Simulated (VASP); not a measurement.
Wanted: the native input for a VASP 6.6.1 run.

```
Task                   : single point
Functional             : r2SCAN
Dispersion             : rVV10
Potentials or basis    : VASP PAW PBE potentials, release 64 (W_sv, C_h)
Cutoff                 : 1430 eV
k mesh                 : 10 × 10 × 9
Occupations            : fermi-dirac, width 0.05 eV
Spin                   : no spin polarisation
Dipole correction      : no
Further INCAR settings : ALGO = Normal; EDIFF = 1e-06; NBANDS = 16
```

The system is WC.

```xyz
2
Lattice="2.9065 0.0000 0.0000 -1.4532 2.5171 0.0000 0.0000 0.0000 2.8366" Properties=species:S:1:pos:R:3 pbc="T T T"
W     0.0000    0.0000    0.0000
C     1.4533    0.8390    1.4183
```

The input as run:

POSCAR

```
WC
1.0
    2.9065000000      0.0000000000      0.0000000000
   -1.4532500000      2.5171028361      0.0000000000
    0.0000000000      0.0000000000      2.8366000000
W C
1 1
Direct
    0.0000000000      0.0000000000      0.0000000000
    0.6666666667      0.3333333333      0.5000000000
```

INCAR.step1

```
PREC = Accurate
ENCUT = 1430
ISMEAR = -1
SIGMA = 0.05
LREAL = F
LASPH = T
NELM = 120
NBANDS = 16
GGA = PE
ALGO = Normal
EDIFF = 1E-5
LWAVE = T
LCHARG = F
GGA_COMPAT = F
```

INCAR.step2

```
PREC = Accurate
ENCUT = 1430
EDIFF = 1E-6
ISMEAR = -1
SIGMA = 0.05
LREAL = F
LASPH = T
NELM = 120
ALGO = Normal
ISIF = 2
LWAVE = F
LCHARG = T
METAGGA = R2SCAN
LMIXTAU = T
LUSE_VDW = T
IVDW_NL = 2
BPARAM = 11.95
CPARAM = 0.0093
LELF = T
LVHAR = T
NBANDS = 16
ISTART = 1
GGA_COMPAT = F
```

KPOINTS

```
Automatic mesh
0
Gamma
  10 10 9
```

Potentials or basis: VASP PAW PBE potentials, release 64 (W_sv, C_h).

The run is started by

```bash
$ cat potpaw_PBE.64/W_sv/POTCAR potpaw_PBE.64/C_h/POTCAR > POTCAR
$ cp INCAR.step1 INCAR
$ mpirun -np 1 vasp_std > vasp.out
$ cp INCAR.step2 INCAR
$ mpirun -np 1 vasp_std > vasp.out
```

Results of the run:

- Pressure: 1.8 GPa
- Band gap on the k mesh: zero (bands 9 and 10 overlap by 1.22 eV)

Caveat: the PAW data sets were made with another functional, which shifts forces and pressure a little; spin-orbit coupling is left out, which moves the levels of the heavy elements.

Run time: 5.1 min on 1 thread of Intel(R) Xeon(R) Platinum 8259CL CPU @ 2.50GHz (Skylake/Cascade Lake), with other jobs on the host, peak memory 0.46 GiB.
